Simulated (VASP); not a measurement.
# Y (Fm-3m) in VASP: a series of runs, part 2 of 2

VASP 6.6.1.

**3. Single point, r2SCAN, collinear spin (37.16 Å³/atom)**

This run uses another cell than the first one, of 37.16 Å³/atom.

The input, POSCAR:

```
Y
1.0
    0.0000000000      2.6485978260      2.6485978260
    2.6485978260      0.0000000000      2.6485978260
    2.6485978260      2.6485978260      0.0000000000
Y
1
Direct
    0.0000000000      0.0000000000      0.0000000000
```

The input, INCAR.step1:

```
  PREC = Accurate
  ENCUT = 520
  ISMEAR = -1
  SIGMA = 0.05
  LREAL = False
  LASPH = True
  NELM = 150
  ISPIN = 2
  MAGMOM = 1
  LMAXMIX = 4
  NBANDS = 16
  GGA = PE
  ALGO = Normal
  EDIFF = 1E-4
  LWAVE = True
  LCHARG = False
```

The input, INCAR.step2:

```
  PREC = Accurate
  ENCUT = 520
  EDIFF = 1E-6
  ISMEAR = -1
  SIGMA = 0.05
  LREAL = False
  LASPH = True
  NELM = 150
  ALGO = Normal
  ISIF = 2
  LWAVE = False
  LCHARG = False
  ISPIN = 2
  MAGMOM = 1
  LORBIT = 11
  LMAXMIX = 4
  METAGGA = R2SCAN
  LMIXTAU = True
  NBANDS = 16
  ISTART = 1
```

The input, KPOINTS:

```
regular mesh
0
Gamma
  17 17 17
```

Potentials or basis: VASP PAW PBE potentials, release 64 (Y_sv).

Run with:

```console
$ cat potpaw_PBE.64/Y_sv/POTCAR > POTCAR
$ cp INCAR.step1 INCAR
$ mpirun -np 1 vasp_std > vasp.out
$ cp INCAR.step2 INCAR
$ mpirun -np 1 vasp_std > vasp.out
```

OUTCAR:

```text
PREC = Accurate
   ENCUT = 520
   EDIFF = 1E-6
   ISMEAR = -1
   LREAL = False
   LASPH = True
   NELM = 150
   ISIF = 2
   ISPIN = 2
   LORBIT = 11
   METAGGA = R2SCAN
   ISTART = 1

 ion  position               nearest neighbor table
   1  0.000  0.000  0.000-

  LATTYP: Found a face centered cubic cell.
 ALAT       =     5.2971956520

  Lattice vectors:

 A1 = (   0.0000000000,   2.6485978260,   2.6485978260)
 A2 = (   2.6485978260,   0.0000000000,   2.6485978260)
 A3 = (   2.6485978260,   2.6485978260,   0.0000000000)

Analysis of symmetry for initial positions (statically):
=====================================================================
 Subroutine PRICEL returns:
 Original cell was already a primitive cell.

 Routine SETGRP: Setting up the symmetry group for a
 face centered cubic supercell.

 Subroutine GETGRP returns: Found 48 space group operations
 (whereof 48 operations were pure point group operations)
 out of a pool of 48 trial point group operations.

The static configuration has the point symmetry O_h .

Analysis of symmetry for dynamics (positions and initial velocities):
[... 640 lines left out ...]
  band No.  band energies     occupation
      1     -42.0474      1.00000
      2     -21.1492      1.00000
      3     -21.1492      1.00000
      4     -21.1492      1.00000
      5      -2.2745      1.00000
      6       4.4004      0.00000
[... 435 lines left out ...]
      5      -1.7924      1.00000
      6       3.8859      0.00000
[... 8 lines left out ...]
     15      18.2613      0.00000
     16      20.0004      0.00000

 [... further k-points ...]

------------------------ aborting loop because EDIFF is reached ----------------------------------------

  FORCE on cell =-STRESS in cart. coord.  units (eV):
  Direction    XX          YY          ZZ          XY          YZ          ZX
  --------------------------------------------------------------------------------------
  -------------------------------------------------------------------------------------
  Total       -0.8003778     -0.8003778     -0.8003778      0.0000000     -0.0000000     -0.0000000
  in kB      -34.5086160    -34.5086160    -34.5086160      0.0000000     -0.0000000     -0.0000000
  external PRESSURE =     -34.5086160 kB  Pullay stress =       0.0000000 kB

 VOLUME and BASIS-vectors are now :
 -----------------------------------------------------------------------------
  energy-cutoff  :      520.00
  volume of cell :       37.16
      direct lattice vectors                 reciprocal lattice vectors
     0.000000000  2.648597826  2.648597826    -0.188779133  0.188779133  0.188779133
     2.648597826  0.000000000  2.648597826     0.188779133 -0.188779133  0.188779133
     2.648597826  2.648597826  0.000000000     0.188779133  0.188779133 -0.188779133

 POSITION                                       TOTAL-FORCE (eV/Angst)
 -----------------------------------------------------------------------------------
      0.00000      0.00000      0.00000         0.000000      0.000000      0.000000
 -----------------------------------------------------------------------------------
    total drift:                               -0.000000     -0.000000     -0.000000

  FREE ENERGIE OF THE ION-ELECTRON SYSTEM (eV)
  ---------------------------------------------------
  free  energy   TOTEN  =       -20.1841389882 eV

  energy  without entropy=      -20.1673957230  energy(sigma->0) =      -20.17576736

 total charge

# of ion       s       p       d       f       tot
--------------------------------------------------
    1        2.251   6.224   0.785   0.004   9.263

 magnetization (x)

# of ion       s       p       d       f       tot
--------------------------------------------------
    1        0.000   0.002   0.004   0.000   0.006
```

OSZICAR.step1:

```text
N       E                     dE             d eps       ncg     rms          rms(c)
DAV:   1     0.295473090974E+02    0.29547E+02   -0.53050E+03 10584   0.639E+02
DAV:   2    -0.517186991653E+01   -0.34719E+02   -0.33540E+02 13944   0.149E+02
DAV:   3    -0.644145225201E+01   -0.12696E+01   -0.12573E+01 13360   0.183E+01
DAV:   4    -0.646507835252E+01   -0.23626E-01   -0.23617E-01 13520   0.242E+00
DAV:   5    -0.646551874282E+01   -0.44039E-03   -0.44039E-03 13160   0.260E-01    0.218E+01
DAV:   6    -0.637559553593E+01    0.89923E-01   -0.18750E-01 12104   0.231E+00    0.135E+01
DAV:   7    -0.632574500439E+01    0.49851E-01   -0.12540E-01 12888   0.204E+00    0.717E+00
DAV:   8    -0.634132708760E+01   -0.15582E-01   -0.33970E-02 13912   0.101E+00    0.122E+00
DAV:   9    -0.634188789090E+01   -0.56080E-03   -0.60837E-03 12008   0.457E-01    0.727E-01
DAV:  10    -0.634248759888E+01   -0.59971E-03   -0.33532E-03 11280   0.375E-01    0.850E-02
DAV:  11    -0.634253577532E+01   -0.48176E-04   -0.35691E-04 12088   0.112E-01
   1 F= -.63425358E+01 E0= -.63342122E+01  d E =-.166472E-01  mag=     0.0107
```

Wall time 19 min (1 thread of Intel Xeon 8259CL, shared host); peak memory 0.31 GiB.

Results:

```
Free energy                                           : -20.1841 eV
Pressure                                              : -3.5 GPa
Net moment                                            : 0.01 μB per cell
Valence electrons inside the program's atomic spheres : Y 9.26
```

Caveat: the cell stands under tension; the PAW data sets were made with another functional, which shifts forces and pressure a little.

**4. Single point, r2SCAN, collinear spin (29.20 Å³/atom)**

This run uses another cell than the first one, of 29.20 Å³/atom.

The input, POSCAR:

```
Y
1.0
    0.0000000000      2.4440170692      2.4440170692
    2.4440170692      0.0000000000      2.4440170692
    2.4440170692      2.4440170692      0.0000000000
Y
1
Direct
    0.0000000000      0.0000000000      0.0000000000
```

The input, INCAR.step1:

```
ALGO = Normal
EDIFF = 1E-4
ENCUT = 520
GGA = PE
ISMEAR = -1
ISPIN = 2
LASPH = T
LCHARG = F
LMAXMIX = 4
LREAL = F
LWAVE = T
MAGMOM = 1
NBANDS = 16
NELM = 150
PREC = Accurate
SIGMA = 0.05
```

The input, INCAR.step2:

```
ALGO = Normal
EDIFF = 1E-6
ENCUT = 520
ISIF = 2
ISMEAR = -1
ISPIN = 2
ISTART = 1
LASPH = T
LCHARG = F
LMAXMIX = 4
LMIXTAU = T
LORBIT = 11
LREAL = F
LWAVE = F
MAGMOM = 1
METAGGA = R2SCAN
NBANDS = 16
NELM = 150
PREC = Accurate
SIGMA = 0.05
```

The input, KPOINTS:

```
k-points
0
Gamma
  17 17 17
```

Run with:

```console
$ cat potpaw_PBE.64/Y_sv/POTCAR > POTCAR
$ cp INCAR.step1 INCAR
$ mpirun -np 1 vasp_std > vasp.out
$ cp INCAR.step2 INCAR
$ mpirun -np 1 vasp_std > vasp.out
```

Run time: 6.3 min. Hardware: 1 thread of AMD EPYC 9R45 (Zen 5), shared host; peak memory 0.26 GiB.

The run converged. Its results:

* Free energy: -20.1600 eV
* Pressure: 6.0 GPa
* Net moment: 0.00 μB per cell
* Valence electrons inside the program's atomic spheres: Y 9.59

Levels at points of the mesh, in eV from the Fermi level:
Spin up:
```tsv
k point	band 2	band 3	band 4	band 5	band 6	band 7	band 8	band 9
(0.00, 0.00, 0.00)	-22.85	-22.85	-22.85	-5.12	2.17	2.17	2.17	4.59
```
Spin down:
```tsv
k point	band 1	band 2	band 3	band 4	band 5	band 6	band 7	band 8	band 9	band 10
(0.00, 0.00, 0.00)	-43.91	-22.85	-22.85	-22.85	-5.12	2.17	2.17	2.17	4.59	4.59
```

Caveat: the cell stands under pressure; the PAW data sets were made with another functional, which shifts forces and pressure a little.

**5. Single point, r2SCAN, collinear spin (30.52 Å³/atom)**

This run uses another cell than the first one, of 30.52 Å³/atom.

The input, POSCAR:

```
Y
1.0
    0.0000000000      2.4805003146      2.4805003146
    2.4805003146      0.0000000000      2.4805003146
    2.4805003146      2.4805003146      0.0000000000
Y
1
Direct
    0.0000000000      0.0000000000      0.0000000000
```

The input, INCAR.step1:

```
SYSTEM = Y
ALGO = Normal ; EDIFF = 1E-4
ENCUT = 520 ; GGA = PE
ISMEAR = -1 ; ISPIN = 2
LASPH = .TRUE. ; LCHARG = .FALSE.
LMAXMIX = 4 ; LREAL = .FALSE.
LWAVE = .TRUE. ; MAGMOM = 1
NBANDS = 16 ; NELM = 150
PREC = Accurate ; SIGMA = 0.05
```

The input, INCAR.step2:

```
SYSTEM = Y
ALGO = Normal ; EDIFF = 1E-7
ENCUT = 520 ; ISIF = 2
ISMEAR = -1 ; ISPIN = 2
ISTART = 1 ; LASPH = .TRUE.
LCHARG = .FALSE. ; LMAXMIX = 4
LMIXTAU = .TRUE. ; LORBIT = 11
LREAL = .FALSE. ; LWAVE = .FALSE.
MAGMOM = 1 ; METAGGA = R2SCAN
NBANDS = 16 ; NELM = 150
PREC = Accurate ; SIGMA = 0.05
```

The input, KPOINTS:

```
k-points
0
G
  17 17 17
  0 0 0
```

Run with:

```console
$ cat potpaw_PBE.64/Y_sv/POTCAR > POTCAR
$ cp INCAR.step1 INCAR
$ mpirun -np 1 vasp_std > vasp.out
$ cp INCAR.step2 INCAR
$ mpirun -np 1 vasp_std > vasp.out
```

Wall time 8.4 min (1 thread of AMD EPYC 9R45 (Zen 5), shared host); peak memory 0.27 GiB.

The run converged. Its results:

| Item | Value |
| --- | --- |
| Free energy | -20.1994 eV |
| Pressure | 3.6 GPa |
| Net moment | 0.00 μB per cell |
| Valence electrons inside the program's atomic spheres | Y 9.52 |

Levels at points of the mesh, in eV from the Fermi level:
Spin up:
```
           k point  band 2  band 3  band 4  band 5  band 6  band 7  band 8  band 9
(0.00, 0.00, 0.00)  -23.00  -23.00  -23.00   -5.08    2.12    2.12    2.12    4.43
```
Spin down:
```
           k point  band 1  band 2  band 3  band 4  band 5  band 6  band 7  band 8  band 9  band 10
(0.00, 0.00, 0.00)  -44.02  -23.00  -23.00  -23.00   -5.08    2.12    2.12    2.12    4.43     4.43
```

Caveat: the cell stands under pressure; the PAW data sets were made with another functional, which shifts forces and pressure a little.

**6. Overview**

| cell | gap on the mesh (eV) | pressure (GPa) | moment (μB) |
| --- | --- | --- | --- |
| a = 3.701 Å, angles 60.0°, 1 atom | none | -2.4 | 0.00 |
| a = 3.746 Å, angles 60.0°, 1 atom | none | -3.5 | 0.01 |
| a = 3.456 Å, angles 60.0°, 1 atom | none | 6.0 | 0.00 |
| a = 3.508 Å, angles 60.0°, 1 atom | none | 3.6 | 0.00 |

Alike in all rows: task single point; level r2SCAN; potentials or basis VASP PAW PBE potentials, release 64 (Y_sv); spin collinear; k mesh 17 × 17 × 17; cutoff (eV) 520; smearing fermi-dirac 0.05 eV.

Caveats: the PAW data sets were made with another functional, which shifts forces and pressure a little; the cell stands under pressure (at least some runs); the cell stands under tension (at least some runs).

Absolute energies hang on the potentials; compare differences alone.
